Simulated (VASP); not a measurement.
# ScAl3 (Pm-3m) in VASP: notebook

ScAl3 is run at these levels: PBE+D3(BJ); tasks: single point.

Everything below comes from runs of VASP 6.6.1. Logs are shortened: lines on timing, memory, paths and dates and some standing lists are left out, and cuts for length are marked.

## (1) The cell of the first run

The structure is cubic, space group Pm-3m (No. 221). The conventional cell has a = 4.049 Å, b = 4.049 Å, c = 4.049 Å, α = 90.00°, β = 90.00°, γ = 90.00°. Al (site symmetry 4/mmm) has 8 Al at 2.86 Å and 4 Sc at 2.86 Å within 3.8 Å. Within 3.8 Å of Sc (site symmetry m-3m) lie 12 Al at 2.86 Å.

## (2) Single point, PBE+D3(BJ)

INCAR

```
SYSTEM = ScAl3
PREC     = Accurate       ! precision mode
ENCUT    = 500            ! plane-wave cutoff, eV
EDIFF    = 1E-6           ! SCF threshold, eV
ISMEAR   = 0              ! smearing method
SIGMA    = 0.1            ! smearing width, eV
LREAL    = .False.        ! projectors in reciprocal space
LASPH    = .True.         ! aspherical terms in the spheres
NELM     = 120            ! most SCF steps
ALGO     = Normal         ! electronic algorithm
ISIF     = 2              ! what is computed and relaxed
LWAVE    = .False.        ! write WAVECAR
LCHARG   = .False.        ! write CHGCAR
GGA      = PE             ! functional
IVDW     = 12             ! dispersion correction
NBANDS   = 18             ! bands
GGA_COMPAT= .False.
```

KPOINTS

```
regular mesh
0
Gamma
  10 10 10
  0 0 0
```

POSCAR

```
ScAl3
1.0
    4.0486313775      0.0000000000      0.0000000000
    0.0000000000      4.0486313775      0.0000000000
    0.0000000000      0.0000000000      4.0486313775
Al Sc
3 1
Direct
    0.0000000000      0.5000000000      0.5000000000
    0.5000000000      0.0000000000      0.5000000000
    0.5000000000      0.5000000000      0.0000000000
    0.0000000000      0.0000000000      0.0000000000
```

Potentials or basis: VASP PAW PBE potentials, release 64 (Al, Sc_sv).

The run is started by

```console
$ cat potpaw_PBE.64/Al/POTCAR potpaw_PBE.64/Sc_sv/POTCAR > POTCAR
$ mpirun -np 1 vasp_std > vasp.out
```

OUTCAR:

```text
SYSTEM = ScAl3
   PREC = Accurate
   ENCUT = 500
   EDIFF = 1E-6
   ISMEAR = 0
   LREAL = .False.
   LASPH = .True.
   NELM = 120
   ISIF = 2
   GGA = PE
   IVDW = 12
 IVDW          = 12

 ion  position               nearest neighbor table
   1  0.000  0.500  0.500-   2 2.86   3 2.86   4 2.86   3 2.86   4 2.86   2 2.86   4 2.86   4 2.86
                             2 2.86   3 2.86   3 2.86   2 2.86
   2  0.500  0.000  0.500-   1 2.86   3 2.86   4 2.86   3 2.86   4 2.86   1 2.86   3 2.86   3 2.86
                             1 2.86   4 2.86   4 2.86   1 2.86
   3  0.500  0.500  0.000-   1 2.86   2 2.86   4 2.86   1 2.86   2 2.86   2 2.86   4 2.86   2 2.86
                             1 2.86   4 2.86   1 2.86   4 2.86
   4  0.000  0.000  0.000-   1 2.86   2 2.86   3 2.86   1 2.86   2 2.86   1 2.86   3 2.86   1 2.86
                             2 2.86   3 2.86   2 2.86   3 2.86

  LATTYP: Found a simple cubic cell.
 ALAT       =     4.0486313775

  Lattice vectors:

 A1 = (   4.0486313775,   0.0000000000,   0.0000000000)
 A2 = (   0.0000000000,   4.0486313775,   0.0000000000)
 A3 = (   0.0000000000,   0.0000000000,   4.0486313775)

Analysis of symmetry for initial positions (statically):
=====================================================================
 Subroutine PRICEL returns:
 Original cell was already a primitive cell.

 Routine SETGRP: Setting up the symmetry group for a
 simple cubic supercell.

 Subroutine GETGRP returns: Found 48 space group operations
 (whereof 48 operations were pure point group operations)
 out of a pool of 48 trial point group operations.

The static configuration has the point symmetry O_h .

Analysis of symmetry for dynamics (positions and initial velocities):
=====================================================================
 Subroutine PRICEL returns:
 Original cell was already a primitive cell.

 Routine SETGRP: Setting up the symmetry group for a
 simple cubic supercell.

 Subroutine GETGRP returns: Found 48 space group operations
 (whereof 48 operations were pure point group operations)
 out of a pool of 48 trial point group operations.

The dynamic configuration has the point symmetry O_h .

 Subroutine INISYM returns: Found 48 space group operations
 (whereof 48 operations are pure point group operations),
 and found     1 'primitive' translations

----------------------------------------------------------------------------------------

                                     Primitive cell

  volume of cell :      66.3628

  direct lattice vectors                    reciprocal lattice vectors
     4.048631377  0.000000000  0.000000000     0.246997048  0.000000000  0.000000000
     0.000000000  4.048631377  0.000000000     0.000000000  0.246997048  0.000000000
     0.000000000  0.000000000  4.048631377     0.000000000  0.000000000  0.246997048

  length of vectors
     4.048631377  4.048631377  4.048631377     0.246997048  0.246997048  0.246997048

  position of ions in fractional coordinates (direct lattice)
     0.000000000  0.500000000  0.500000000
     0.500000000  0.000000000  0.500000000
     0.500000000  0.500000000  0.000000000
     0.000000000  0.000000000  0.000000000

  ion indices of the primitive-cell ions
   primitive index   ion index
                 1           1
                 2           2
                 3           3
                 4           4

----------------------------------------------------------------------------------------

 KPOINTS: regular mesh

Automatic generation of k-mesh.
 Grid dimensions read from file:
 generate k-points for:   10   10   10

 Generating k-lattice:

  Cartesian coordinates                     Fractional coordinates (reciprocal lattice)
     0.024699705  0.000000000  0.000000000     0.100000000  0.000000000  0.000000000
     0.000000000  0.024699705  0.000000000     0.000000000  0.100000000  0.000000000
     0.000000000  0.000000000  0.024699705     0.000000000  0.000000000  0.100000000

  Length of vectors
     0.024699705  0.024699705  0.024699705

  Shift w.r.t. Gamma in fractional coordinates (k-lattice)
     0.000000000  0.000000000  0.000000000

 Subroutine IBZKPT returns following result:
 ===========================================

 Found     56 irreducible k-points:

 Following reciprocal coordinates:
            Coordinates               Weight
  0.000000  0.000000  0.000000      1.000000
  0.100000  0.000000  0.000000      6.000000
  0.200000  0.000000  0.000000      6.000000
  0.300000  0.000000  0.000000      6.000000
  0.400000  0.000000  0.000000      6.000000
  0.500000  0.000000  0.000000      3.000000
[... 16 lines left out ...]
  0.200000  0.100000  0.100000     24.000000
  0.300000  0.100000  0.100000     24.000000
 [... further k-points ...]
   k-points           NKPTS =     56   k-points in BZ     NKDIM =     56   number of bands    NBANDS=     18
   number of dos      NEDOS =    301   number of ions     NIONS =      4
   total plane-waves  NPLWV =  27000
   dimension x,y,z NGX =    30 NGY =   30 NGZ =   30
   dimension x,y,z NGXF=    60 NGYF=   60 NGZF=   60
   ions per type =               3   1
   NGX,Y,Z   is equivalent  to a cutoff of  12.32, 12.32, 12.32 a.u.
   NGXF,Y,Z  is equivalent  to a cutoff of  24.64, 24.64, 24.64 a.u.
 SYSTEM =  ScAl3
   PREC   = accura    normal or accurate (medium, high low for compatibility)
   ISTART =      0    job   : 0-new  1-cont  2-samecut
   ICHARG =      2    charge: 1-file 2-atom 10-const
   ISPIN  =      1    spin polarized calculation?
   LNONCOLLINEAR =      F non collinear calculations
   LSORBIT =      F    spin-orbit coupling
   LASPH  =      T    aspherical Exc in radial PAW
   ENCUT  =  500.0 eV  36.75 Ry    6.06 a.u.   7.38  7.38  7.38*2*pi/ulx,y,z
   NELM   =    120;   NELMIN=  2; NELMDL= -5     # of ELM steps
   EDIFF  = 0.1E-05   stopping-criterion for ELM
   LREAL  =      F    real-space projection
[... 7 lines left out ...]
   TEBEG  =    0.0;   TEEND  =   0.0 temperature during run
   PSTRESS=    0.0 pullay stress
   NELECT =      20.0000    total number of electrons
   NUPDOWN=      -1.0000    fix difference up-down
   EMIN   =  10.00;   EMAX   =-10.00  energy-range for DOS
   EFERMI =   0.00;   METHOD = LEGACY
   ISMEAR =     0;   SIGMA  =   0.10  broadening in eV -4-tet -1-fermi 0-gaus
   EFERMI_NEDOS =   21; number of points for ismear=-14 and -15
   IALGO  =     38    algorithm
   IMIX   =      4    mixing-type and parameters
     AMIX     =   0.40;   BMIX     =  1.00
     AMIX_MAG =   1.60;   BMIX_MAG =  1.00
  volume/ion in A,a.u.               =      16.59       111.96
  Fermi-wavevector in a.u.,A,eV,Ry     =   1.097598  2.074159 16.391226  1.204721
  Thomas-Fermi vector in A             =   2.233961
   LORBIT       =      0    0 simple, 1 ext, 2 COOP (PROOUT), +10 PAW based schemes
   GGA     = PE    functional components
   LHFCALC =     F    Hartree Fock is set to
   AEXX    =    0.0000 exact exchange contribution
   IVDW    =    12    specifies the selected vdW correction
   LEPSILON=     F    determine dielectric tensor
   LRPA    =     F    only Hartree local field effects (RPA)
 non-spin polarized calculation
 Gauss-broadening in eV      SIGMA  =   0.10
  energy-cutoff  :      500.00
  volume of cell :       66.36
 maximum number of plane-waves:      1743
 NGX is ok and might be reduce to    30

 number of electron      20.0000001 magnetization

 Free energy of the ion-electron system (eV)
  ---------------------------------------------------
  ext. energy  EPLUGINS =         0.00000000
  ---------------------------------------------------
  free energy    TOTEN  =       -19.26590278 eV

  energy without entropy =      -19.26066312  energy(sigma->0) =      -19.26328295

 E-fermi :   7.5552     XC(G=0): -10.5290

 val. band max:        7.5220900506   @ k =   0.5000   0.1000   0.1000
 cond. band min:       7.5574676122   @ k =   0.3000   0.0000   0.0000
 fundamental gap:      0.0353775616
 Fermi energy:         7.5551570178

 k-point     1 :       0.0000    0.0000    0.0000
  band No.  band energies     occupation
      1     -41.3331      2.00000
      2     -20.0476      2.00000
      3     -20.0476      2.00000
      4     -20.0476      2.00000
      5      -2.6471      2.00000
      6       4.8818      2.00000
[... 10 lines left out ...]
     17      12.9760      0.00000
     18      12.9760      0.00000

 k-point     2 :       0.1000    0.0000    0.0000
  band No.  band energies     occupation
      1     -41.3329      2.00000
      2     -20.0511      2.00000
      3     -20.0473      2.00000
      4     -20.0473      2.00000
      5      -2.5527      2.00000
      6       4.1009      2.00000
[... 10 lines left out ...]
     17      13.0530      0.00000
     18      13.0530      0.00000

 k-point     3 :       0.2000    0.0000    0.0000
  band No.  band energies     occupation
      1     -41.3325      2.00000
      2     -20.0605      2.00000
      3     -20.0466      2.00000
      4     -20.0466      2.00000
      5      -2.2724      2.00000
      6       2.9312      2.00000
[... 10 lines left out ...]
     17      12.9152      0.00000
     18      13.0903      0.00000

 k-point     4 :       0.3000    0.0000    0.0000
  band No.  band energies     occupation
      1     -41.3320      2.00000
      2     -20.0719      2.00000
      3     -20.0457      2.00000
      4     -20.0457      2.00000
      5      -1.8169      2.00000
      6       1.7756      2.00000
[... 10 lines left out ...]
     17      12.3535      0.00000
     18      13.5870      0.00000

 k-point     5 :       0.4000    0.0000    0.0000
  band No.  band energies     occupation
      1     -41.3316      2.00000
      2     -20.0812      2.00000
      3     -20.0450      2.00000
      4     -20.0450      2.00000
      5      -1.2165      2.00000
      6       0.7389      2.00000
[... 10 lines left out ...]
     17      11.8689      0.00000
     18      13.0912      0.00000

 k-point     6 :       0.5000    0.0000    0.0000
  band No.  band energies     occupation
      1     -41.3315      2.00000
      2     -20.0847      2.00000
      3     -20.0447      2.00000
      4     -20.0447      2.00000
      5      -0.7343      2.00000
      6       0.1092      2.00000
[... 307 lines left out ...]
 k-point    21 :       0.5000    0.5000    0.0000
  band No.  band energies     occupation
      1     -41.3300      2.00000
      2     -20.0794      2.00000
      3     -20.0794      2.00000
      4     -20.0418      2.00000
      5       0.6703      2.00000
      6       1.8554      2.00000
[... 10 lines left out ...]
     17      13.0330      0.00000
     18      13.0907      0.00000

 k-point    22 :       0.1000    0.1000    0.1000
  band No.  band energies     occupation
      1     -41.3326      2.00000
      2     -20.0510      2.00000
      3     -20.0503      2.00000
      4     -20.0503      2.00000
      5      -2.3656      2.00000
      6       4.0885      2.00000
[... 10 lines left out ...]
     17      13.2079      0.00000
     18      13.2720      0.00000

 k-point    23 :       0.2000    0.1000    0.1000
  band No.  band energies     occupation
      1     -41.3322      2.00000
      2     -20.0598      2.00000
      3     -20.0500      2.00000
      4     -20.0496      2.00000
      5      -2.0890      2.00000
      6       3.0654      2.00000
[... 10 lines left out ...]
     17      12.6925      0.00000
     18      13.0797      0.00000

 k-point    24 :       0.3000    0.1000    0.1000
  band No.  band energies     occupation
      1     -41.3317      2.00000
      2     -20.0711      2.00000
      3     -20.0490      2.00000
      4     -20.0486      2.00000
      5      -1.6397      2.00000
      6       1.9316      2.00000
[... 10 lines left out ...]
     17      12.4925      0.00000
     18      13.3022      0.00000

 [... further k-points ...]

------------------------ aborting loop because EDIFF is reached ----------------------------------------

 Edisp (eV)   -1.56237

 E8    (eV) :    -0.7180

  FORCE on cell =-STRESS in cart. coord.  units (eV):
  Direction    XX          YY          ZZ          XY          YZ          ZX
  --------------------------------------------------------------------------------------
  -------------------------------------------------------------------------------------
  Total       0.00813     0.00813     0.00813    -0.00000     0.00000     0.00000
  in kB       0.19632     0.19632     0.19632    -0.00000     0.00000     0.00000
  external pressure =        0.20 kB  Pullay stress =        0.00 kB

 VOLUME and BASIS-vectors are now :
 -----------------------------------------------------------------------------
  energy-cutoff  :      500.00
  volume of cell :       66.36
      direct lattice vectors                 reciprocal lattice vectors
     4.048631377  0.000000000  0.000000000     0.246997048  0.000000000  0.000000000
     0.000000000  4.048631377  0.000000000     0.000000000  0.246997048  0.000000000
     0.000000000  0.000000000  4.048631377     0.000000000  0.000000000  0.246997048

 POSITION                                       TOTAL-FORCE (eV/Angst)
 -----------------------------------------------------------------------------------
      0.00000      2.02432      2.02432         0.000000      0.000000      0.000000
      2.02432      0.00000      2.02432         0.000000      0.000000      0.000000
      2.02432      2.02432      0.00000         0.000000      0.000000      0.000000
      0.00000      0.00000      0.00000         0.000000      0.000000      0.000000
 -----------------------------------------------------------------------------------
    total drift:                               -0.000000     -0.000000      0.000000

  FREE ENERGIE OF THE ION-ELECTRON SYSTEM (eV)
  ---------------------------------------------------
  free  energy   TOTEN  =       -20.8282704630 eV

  energy  without entropy=      -20.8230308034  energy(sigma->0) =      -20.82565063
```

It took 65 s on 1 thread of Intel Xeon 8481C, shared host; peak memory 0.21 GiB.

Results:

- Free energy: -20.8283 eV
- Pressure: 0.0 GPa
- Band gap on the k mesh: zero (bands 10 and 11 overlap by 4.02 eV)
- Dispersion energy per atom: -0.391 eV

## (3) Single point, PBE+D3(BJ)

This run uses another cell than the first one, of 16.98 Å³/atom.

INCAR

```
ALGO     = Normal         # electronic algorithm
EDIFF    = 1E-6           # SCF threshold, eV
ENCUT    = 500            # plane-wave cutoff, eV
GGA      = PE             # functional
GGA_COMPAT= False        
ISIF     = 2              # what is computed and relaxed
ISMEAR   = 0              # smearing method
IVDW     = 12             # dispersion correction
LASPH    = True           # aspherical terms in the spheres
LCHARG   = False          # write CHGCAR
LREAL    = False          # projectors in reciprocal space
LWAVE    = False          # write WAVECAR
NBANDS   = 18             # bands
NELM     = 120            # most SCF steps
PREC     = Accurate       # precision mode
SIGMA    = 0.1            # smearing width, eV
```

KPOINTS

```
k-points
0
Gamma
  4 4 4
```

POSCAR

```
ScAl3
1.0
    4.0800000000      0.0000000000      0.0000000000
    0.0000000000      4.0800000000      0.0000000000
    0.0000000000      0.0000000000      4.0800000000
Al Sc
3 1
Direct
    0.0000000000      0.5000000000      0.5000000000
    0.5000000000      0.0000000000      0.5000000000
    0.5000000000      0.5000000000      0.0000000000
    0.0000000000      0.0000000000      0.0000000000
```

Potentials or basis: VASP PAW PBE potentials, release 64 (Al, Sc_sv).

The run is started by

```console
$ cat potpaw_PBE.64/Al/POTCAR potpaw_PBE.64/Sc_sv/POTCAR > POTCAR
$ mpirun -np 1 vasp_std > vasp.out
```

Run time: 15 s. Hardware: 1 thread of Intel Xeon (Emerald Rapids), shared host; peak memory 0.17 GiB.

Results (log left out):

```
Free energy                : -20.6960 eV
Pressure                   : -1.9 GPa
Band gap on the k mesh     : zero (bands 10 and 11 overlap by 3.87 eV)
Dispersion energy per atom : -0.381 eV
```

Levels at points of the mesh, in eV from the Fermi level:
| k point | band 7 | band 8 | band 9 | band 10 | band 11 | band 12 | band 13 | band 14 |
| --- | --- | --- | --- | --- | --- | --- | --- | --- |
| (0.00, 0.00, 0.00) | -2.66 | -1.85 | -1.85 | -1.85 | 1.24 | 1.28 | 1.28 | 1.28 |
| (0.50, 0.00, 0.00) | -1.75 | -1.75 | -1.52 | 0.87 | 0.98 | 0.98 | 1.33 | 1.61 |
| (0.50, 0.50, 0.00) | -5.68 | -4.41 | -0.57 | -0.57 | 1.18 | 1.36 | 2.07 | 2.49 |
| (0.50, 0.50, 0.50) | -4.84 | -4.51 | -3.00 | -3.00 | -3.00 | 0.94 | 2.60 | 2.60 |

Caveat: the k points lie up to 0.38 Å⁻¹ apart, too coarse for converged energies and pressures of a metal.

The gap in the log of VASP goes by the Fermi energy; the results here count the filled bands.